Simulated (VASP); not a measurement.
# Sr4Bi (Pm-3m) in VASP: further runs, part 2 of 2

VASP 6.6.1.

### 3 Relaxation of cell and atoms, PBE

This run uses another cell than the first one, of 36.56 Å³/atom.

INCAR

```
ALGO = Normal ; EDIFF = 1E-7
EDIFFG = -0.08 ; ENCUT = 500
GGA = PE ; GGA_COMPAT = F
IBRION = 2 ; ISIF = 3
ISMEAR = 0 ; LASPH = T
LCHARG = F ; LREAL = F
LWAVE = F ; NELM = 120
NELMIN = 4 ; NSW = 36
PREC = Accurate ; SIGMA = 0.2
```

KPOINTS

```
k-points
0
Gamma
  3 3 3
```

POSCAR

```
Sr4Bi
1.0
    5.6755727700      0.0000000000      0.0000000000
    0.0000000000      5.6755727700      0.0000000000
    0.0000000000      0.0000000000      5.6755727700
Sr Bi
4 1
Direct
    0.0000000000      0.5000000000      0.5000000000
    0.5000000000      0.0000000000      0.5000000000
    0.5000000000      0.5000000000      0.0000000000
    0.5000000000      0.5000000000      0.5000000000
    0.0000000000      0.0000000000      0.0000000000
```

Potentials or basis: VASP PAW PBE potentials, release 64 (Sr_sv, Bi_d).

Run with:

```console
$ cat potpaw_PBE.64/Sr_sv/POTCAR potpaw_PBE.64/Bi_d/POTCAR > POTCAR
$ mpirun -np 1 vasp_std > vasp.out
```

OUTCAR:

```text
EDIFF = 1E-7
   EDIFFG = -0.08
   ENCUT = 500
   GGA = PE
   IBRION = 2
   ISIF = 3
   ISMEAR = 0
   LASPH = T
   LREAL = F
   NELM = 120
   NELMIN = 4
   NSW = 36
   PREC = Accurate

 ion  position               nearest neighbor table
   1  0.000  0.500  0.500-   4 2.84   4 2.84   2 4.01   5 4.01   3 4.01   5 4.01   2 4.01   5 4.01
                             5 4.01   2 4.01   3 4.01   3 4.01   3 4.01   2 4.01
   2  0.500  0.000  0.500-   4 2.84   4 2.84   1 4.01   5 4.01   3 4.01   5 4.01   1 4.01   3 4.01
                             3 4.01   3 4.01   1 4.01   5 4.01   5 4.01   1 4.01
   3  0.500  0.500  0.000-   4 2.84   4 2.84   1 4.01   5 4.01   1 4.01   2 4.01   2 4.01   2 4.01
                             5 4.01   2 4.01   1 4.01   5 4.01   1 4.01   5 4.01
   4  0.500  0.500  0.500-   1 2.84   2 2.84   3 2.84   3 2.84   2 2.84   1 2.84
   5  0.000  0.000  0.000-   1 4.01   2 4.01   3 4.01   1 4.01   2 4.01   1 4.01   3 4.01   1 4.01
                             2 4.01   3 4.01   2 4.01   3 4.01

  LATTYP: Found a simple cubic cell.
 ALAT       =     5.6755727700

  Lattice vectors:

 A1 = (   5.6755727700,   0.0000000000,   0.0000000000)
 A2 = (   0.0000000000,   5.6755727700,   0.0000000000)
 A3 = (   0.0000000000,   0.0000000000,   5.6755727700)

Analysis of symmetry for initial positions (statically):
=====================================================================
 Subroutine PRICEL returns:
 Original cell was already a primitive cell.

 Routine SETGRP: Setting up the symmetry group for a
 simple cubic supercell.

 Subroutine GETGRP returns: Found 48 space group operations
 (whereof 48 operations were pure point group operations)
 out of a pool of 48 trial point group operations.

The static configuration has the point symmetry O_h .

Analysis of symmetry for dynamics (positions and initial velocities):
=====================================================================
 Subroutine PRICEL returns:
 Original cell was already a primitive cell.

 Routine SETGRP: Setting up the symmetry group for a
 simple cubic supercell.

 Subroutine GETGRP returns: Found 48 space group operations
 (whereof 48 operations were pure point group operations)
 out of a pool of 48 trial point group operations.

The dynamic configuration has the point symmetry O_h .

 Subroutine INISYM returns: Found 48 space group operations
 (whereof 48 operations are pure point group operations),
 and found     1 'primitive' translations

----------------------------------------------------------------------------------------

                                     Primitive cell

  volume of cell :     182.8223

  direct lattice vectors                    reciprocal lattice vectors
     5.675572770  0.000000000  0.000000000     0.176193671  0.000000000  0.000000000
     0.000000000  5.675572770  0.000000000     0.000000000  0.176193671  0.000000000
     0.000000000  0.000000000  5.675572770     0.000000000  0.000000000  0.176193671

  length of vectors
     5.675572770  5.675572770  5.675572770     0.176193671  0.176193671  0.176193671

  position of ions in fractional coordinates (direct lattice)
     0.000000000  0.500000000  0.500000000
     0.500000000  0.000000000  0.500000000
     0.500000000  0.500000000  0.000000000
     0.500000000  0.500000000  0.500000000
     0.000000000  0.000000000  0.000000000

  ion indices of the primitive-cell ions
   primitive index   ion index
                 1           1
                 2           2
                 3           3
                 4           4
                 5           5

----------------------------------------------------------------------------------------

 KPOINTS: k-points

Automatic generation of k-mesh.
 Grid dimensions read from file:
 generate k-points for:    3    3    3

 Generating k-lattice:

  Cartesian coordinates                     Fractional coordinates (reciprocal lattice)
     0.058731224  0.000000000  0.000000000     0.333333333  0.000000000  0.000000000
     0.000000000  0.058731224  0.000000000     0.000000000  0.333333333  0.000000000
     0.000000000  0.000000000  0.058731224     0.000000000  0.000000000  0.333333333

  Length of vectors
     0.058731224  0.058731224  0.058731224

  Shift w.r.t. Gamma in fractional coordinates (k-lattice)
     0.000000000  0.000000000  0.000000000

 Subroutine IBZKPT returns following result:
 ===========================================

 Found      4 irreducible k-points:

 Following reciprocal coordinates:
            Coordinates               Weight
  0.000000  0.000000  0.000000      1.000000
  0.333333  0.000000  0.000000      6.000000
  0.333333  0.333333  0.000000     12.000000
  0.333333  0.333333  0.333333      8.000000
   k-points           NKPTS =      4   k-points in BZ     NKDIM =      4   number of bands    NBANDS=     33
   number of dos      NEDOS =    301   number of ions     NIONS =      5
   total plane-waves  NPLWV =  74088
   dimension x,y,z NGX =    42 NGY =   42 NGZ =   42
   dimension x,y,z NGXF=    84 NGYF=   84 NGZF=   84
   ions per type =               4   1
   NGX,Y,Z   is equivalent  to a cutoff of  12.30, 12.30, 12.30 a.u.
   NGXF,Y,Z  is equivalent  to a cutoff of  24.60, 24.60, 24.60 a.u.
 SYSTEM =  unknown system
   PREC   = accura    normal or accurate (medium, high low for compatibility)
   ISTART =      0    job   : 0-new  1-cont  2-samecut
   ICHARG =      2    charge: 1-file 2-atom 10-const
   ISPIN  =      1    spin polarized calculation?
   LNONCOLLINEAR =      F non collinear calculations
   LSORBIT =      F    spin-orbit coupling
   LASPH  =      T    aspherical Exc in radial PAW
   ENCUT  =  500.0 eV  36.75 Ry    6.06 a.u.  10.35 10.35 10.35*2*pi/ulx,y,z
   NELM   =    120;   NELMIN=  4; NELMDL= -5     # of ELM steps
   EDIFF  = 0.1E-06   stopping-criterion for ELM
   LREAL  =      F    real-space projection
   EDIFFG = -.8E-01   stopping-criterion for IOM
   NSW    =     36    number of steps for IOM
   IBRION =      2    ionic relax: 0-MD 1-quasi-New 2-CG
   NFREE  =      1    steps in history (QN), initial steepest desc. (CG)
   ISIF   =      3    stress and relaxation
   ISYM   =      2    0-nonsym 1-usesym 2-fastsym
   POTIM  = 0.5000    time-step for ionic-motion
   TEBEG  =    0.0;   TEEND  =   0.0 temperature during run
   PSTRESS=    0.0 pullay stress
   NELECT =      55.0000    total number of electrons
   NUPDOWN=      -1.0000    fix difference up-down
   EMIN   =  10.00;   EMAX   =-10.00  energy-range for DOS
   EFERMI =   0.00;   METHOD = LEGACY
   ISMEAR =     0;   SIGMA  =   0.20  broadening in eV -4-tet -1-fermi 0-gaus
   EFERMI_NEDOS =   21; number of points for ismear=-14 and -15
   IALGO  =     38    algorithm
   IMIX   =      4    mixing-type and parameters
     AMIX     =   0.40;   BMIX     =  1.00
     AMIX_MAG =   1.60;   BMIX_MAG =  1.00
  volume/ion in A,a.u.               =      36.56       246.75
  Fermi-wavevector in a.u.,A,eV,Ry     =   1.096948  2.072931 16.371821  1.203295
  Thomas-Fermi vector in A             =   2.233299
   LORBIT       =      0    0 simple, 1 ext, 2 COOP (PROOUT), +10 PAW based schemes
   GGA     = PE    functional components
   LHFCALC =     F    Hartree Fock is set to
   AEXX    =    0.0000 exact exchange contribution
   IVDW    =     0    specifies the selected vdW correction
   LEPSILON=     F    determine dielectric tensor
   LRPA    =     F    only Hartree local field effects (RPA)
 conjugate gradient relaxation of ions
 non-spin polarized calculation
 Gauss-broadening in eV      SIGMA  =   0.20
  energy-cutoff  :      500.00
  volume of cell :      182.82
 maximum number of plane-waves:      4697
 NGX is ok and might be reduce to    42
   NGX = 21   NGY = 21   NGZ = 21

--------------------------------------- Ionic step        1  -------------------------------------------

 number of electron      54.9999999 magnetization

 Free energy of the ion-electron system (eV)
  ---------------------------------------------------
  ext. energy  EPLUGINS =         0.00000000
  ---------------------------------------------------
  free energy    TOTEN  =        -5.67548803 eV

  energy without entropy =       -5.50986350  energy(sigma->0) =       -5.59267577

------------------------ aborting loop because EDIFF is reached ----------------------------------------

  FORCE on cell =-STRESS in cart. coord.  units (eV):
  Direction    XX          YY          ZZ          XY          YZ          ZX
  --------------------------------------------------------------------------------------
  -------------------------------------------------------------------------------------
  Total        5.7872457      5.7872457      5.7872457      0.0000000      0.0000000     -0.0000000
  in kB       50.7169835     50.7169835     50.7169835      0.0000000      0.0000000     -0.0000000
  external PRESSURE =      50.7169835 kB  Pullay stress =       0.0000000 kB
[... 141 lines left out ...]
  energy  without entropy=       -6.4687783626  energy(sigma->0) =       -6.54159145

--------------------------------------- Ionic step        5  -------------------------------------------

 number of electron      54.9999972 magnetization

 Free energy of the ion-electron system (eV)
  ---------------------------------------------------
  ext. energy  EPLUGINS =         0.00000000
  ---------------------------------------------------
  free energy    TOTEN  =        -6.77517503 eV

  energy without entropy =       -6.58352329  energy(sigma->0) =       -6.67934916

 E-fermi :   1.2394     XC(G=0):  -7.1488

 val. band max:        1.2306349099   @ k =   0.3333   0.3333   0.0000
 cond. band min:       1.3455060504   @ k =   0.3333   0.3333   0.0000
 fundamental gap:      0.1148711405
 Fermi energy:         1.2394055678

 k-point     1 :       0.0000    0.0000    0.0000
  band No.  band energies     occupation
      1     -35.5240      2.00000
      2     -35.5011      2.00000
      3     -35.5011      2.00000
      4     -35.0643      2.00000
      5     -20.9541      2.00000
      6     -20.9541      2.00000
[... 165 lines left out ...]
  FREE ENERGIE OF THE ION-ELECTRON SYSTEM (eV)
  ---------------------------------------------------
  free  energy   TOTEN  =        -6.7751750311 eV

  energy  without entropy=       -6.5835232931  energy(sigma->0) =       -6.67934916

 reached required accuracy - stopping structural energy minimisation
```

OSZICAR:

```text
N       E                     dE             d eps       ncg     rms          rms(c)
DAV:   1     0.517838183083E+03    0.51784E+03   -0.26380E+04   264   0.153E+03
DAV:   2     0.398198778022E+02   -0.47802E+03   -0.47143E+03   316   0.413E+02
DAV:   3    -0.392126279562E+01   -0.43741E+02   -0.43121E+02   400   0.115E+02
[... 79 lines left out ...]
DAV:  12    -0.677517429840E+01    0.17684E-05   -0.37553E-06   341   0.821E-03    0.665E-03
DAV:  13    -0.677517456245E+01   -0.26405E-06   -0.44421E-07   338   0.227E-03    0.304E-03
DAV:  14    -0.677517485796E+01   -0.29551E-06   -0.52057E-08   183   0.116E-03    0.103E-03
DAV:  15    -0.677517501538E+01   -0.15742E-06   -0.30620E-08   180   0.122E-03    0.419E-04
DAV:  16    -0.677517503112E+01   -0.15739E-07   -0.61650E-09   180   0.444E-04
   5 F= -.67751750E+01 E0= -.66793492E+01  d E =-.109969E+01
```

CONTCAR:

```text
Sr4Bi
   1.00000000000000
     6.6086030560785796    0.0000000000000000   -0.0000000000000000
     0.0000000000000000    6.6086030560785796    0.0000000000000000
    -0.0000000000000000    0.0000000000000000    6.6086030560785796
  Sr              Bi
     4     1
Direct
     0.0000000000000000    0.5000000000000000    0.5000000000000000
     0.5000000000000000    0.0000000000000000    0.5000000000000000
     0.5000000000000000    0.5000000000000000    0.0000000000000000
     0.5000000000000000    0.5000000000000000    0.5000000000000000
     0.0000000000000000    0.0000000000000000    0.0000000000000000

  0.00000000E+00  0.00000000E+00  0.00000000E+00
  0.00000000E+00  0.00000000E+00  0.00000000E+00
  0.00000000E+00  0.00000000E+00  0.00000000E+00
  0.00000000E+00  0.00000000E+00  0.00000000E+00
  0.00000000E+00  0.00000000E+00  0.00000000E+00
```

Run time: 3.6 min. Hardware: 1 thread of Intel Xeon 8481C, shared host; peak memory 0.27 GiB.

What came out:

```yaml
Free_energy: -6.7752 eV
Relaxed_volume: 57.72 Å³/atom
Relaxed_cell: a = 6.609 Å, b = 6.609 Å, c = 6.609 Å, α = 90.00°, β = 90.00°, γ = 90.00°
Space_group_after_relaxing_to_0.1_Å: Pm-3m (No. 221)
Energy_gained_by_relaxing: 219.9 meV/atom
Ionic_steps: 5
Pressure_after_relaxing: 0.0 GPa
Band_gap_on_the_k_mesh: zero (an odd number of electrons rules out a gap without spin polarisation)
```

The path:
```csv
step,energy change (eV),largest force (eV/Å),pressure (GPa),volume (Å³)
1,0.0000,0.0000,5.07,182.82
2,-0.6901,0.0000,2.23,215.19
3,-1.0294,0.0000,0.74,253.99
4,-0.9389,0.0000,-0.80,345.06
5,-1.0997,0.0000,-0.04,288.62
```

Final structure:
```
CELL_PARAMETERS angstrom
6.60860 0.00000 0.00000
0.00000 6.60860 0.00000
0.00000 0.00000 6.60860
ATOMIC_POSITIONS crystal
Sr 0.00000 0.50000 0.50000
Sr 0.50000 0.00000 0.50000
Sr 0.50000 0.50000 0.00000
Sr 0.50000 0.50000 0.50000
Bi 0.00000 0.00000 0.00000
```

Caveat: the k points lie up to 0.32 Å⁻¹ apart in the final cell, too coarse for converged energies and pressures of a metal; the volume moved by over 15 % at a fixed basis, so the end points are rough; spin-orbit coupling is left out, which moves the levels of the heavy elements.

### 4 Relaxation of cell and atoms, PBE

This run uses another cell than the first one, of 37.40 Å³/atom.

INCAR

```
PREC     = Accurate       # precision mode
ENCUT    = 500            # plane-wave cutoff, eV
EDIFF    = 1E-7           # SCF threshold, eV
ISMEAR   = 0              # smearing method
SIGMA    = 0.2            # smearing width, eV
LREAL    = F              # projectors in reciprocal space
LASPH    = T              # aspherical terms in the spheres
NELM     = 120            # most SCF steps
ALGO     = Normal         # electronic algorithm
ISIF     = 3              # what is computed and relaxed
LWAVE    = F              # write WAVECAR
LCHARG   = F              # write CHGCAR
GGA      = PE             # functional
IBRION   = 2              # ionic algorithm
NSW      = 36             # ionic steps
EDIFFG   = -0.08          # ionic threshold
GGA_COMPAT= F            
NELMIN   = 4
```

KPOINTS

```
regular mesh
0
Gamma
  3 3 3
```

POSCAR

```
Sr4Bi
1.0
    5.7187329000      0.0000000000      0.0000000000
    0.0000000000      5.7187329000      0.0000000000
    0.0000000000      0.0000000000      5.7187329000
Sr Bi
4 1
Direct
    0.5000000000      0.0000000000      0.0000000000
    0.0000000000      0.5000000000      0.0000000000
    0.0000000000      0.0000000000      0.5000000000
    0.0000000000      0.0000000000      0.0000000000
    0.5000000000      0.5000000000      0.5000000000
```

Run with:

```console
$ cat potpaw_PBE.64/Sr_sv/POTCAR potpaw_PBE.64/Bi_d/POTCAR > POTCAR
$ mpirun -np 1 vasp_std > vasp.out
```

Wall time 4.3 min (1 thread of Intel Xeon 8481C, shared host); peak memory 0.27 GiB.

Results (log left out):

* Free energy: -6.7777 eV
* Relaxed volume: 57.77 Å³/atom
* Relaxed cell: a = 6.610 Å, b = 6.610 Å, c = 6.610 Å, α = 90.00°, β = 90.00°, γ = 90.00°
* Space group after relaxing (to 0.1 Å): Pm-3m (No. 221)
* Energy gained by relaxing: 195.1 meV/atom
* Ionic steps: 5
* Pressure after relaxing: 0.0 GPa
* Band gap on the k mesh: zero (an odd number of electrons rules out a gap without spin polarisation)

Step by step:
```csv
step,energy change (eV),largest force (eV/Å),pressure (GPa),volume (Å³)
1,0.0000,0.0000,4.52,187.02
2,-0.5902,0.0000,2.13,217.06
3,-0.9199,0.0000,0.65,257.58
4,-0.7752,0.0000,-0.87,353.14
5,-0.9757,0.0000,-0.04,288.86
```

Final structure:
```
Sr Bi
1.0
     6.61039    0.00000    0.00000
     0.00000    6.61039    0.00000
     0.00000    0.00000    6.61039
Sr Bi
4 1
Direct
  0.50000 0.00000 0.00000
  0.00000 0.50000 0.00000
  0.00000 0.00000 0.50000
  0.00000 0.00000 0.00000
  0.50000 0.50000 0.50000
```

Levels at points of the mesh, in eV from the Fermi level:
```
           k point  band 25  band 26  band 27  band 28  band 29  band 30  band 31  band 32
(0.00, 0.00, 0.00)    -0.58    -0.58    -0.22    -0.22    -0.22    -0.09    -0.09     0.77
```

Caveat: the k points lie up to 0.32 Å⁻¹ apart in the final cell, too coarse for converged energies and pressures of a metal; the volume moved by over 15 % at a fixed basis, so the end points are rough; spin-orbit coupling is left out, which moves the levels of the heavy elements.

### 5 Overview

| task | cell | gap on the mesh (eV) | pressure (GPa) | relaxed volume (Å³/atom) |
| --- | --- | --- | --- | --- |
| single point | a = 6.483 Å, 5 atoms | none | 0.3 | - |
| relaxation of cell and atoms | relaxed from a = 5.676 Å, 5 atoms | none | 0.0 | 57.72 |
| relaxation of cell and atoms | relaxed from a = 5.719 Å, 5 atoms | none | 0.0 | 57.77 |

Alike in all rows: level PBE; potentials or basis VASP PAW PBE potentials, release 64 (Sr_sv, Bi_d); no spin polarisation; k mesh 3 × 3 × 3; cutoff (eV) 500; smearing gaussian 0.2 eV.

Caveats: some runs use coarse meshes; spin-orbit coupling is left out, which moves the levels of the heavy elements; the volume moved by over 15 % at a fixed basis, so the end points are rough (at least some runs).

Total energies depend on the potentials used, so only differences within one code and one set of settings carry meaning.

The gap in the log of VASP goes by the Fermi energy; the results here count the filled bands.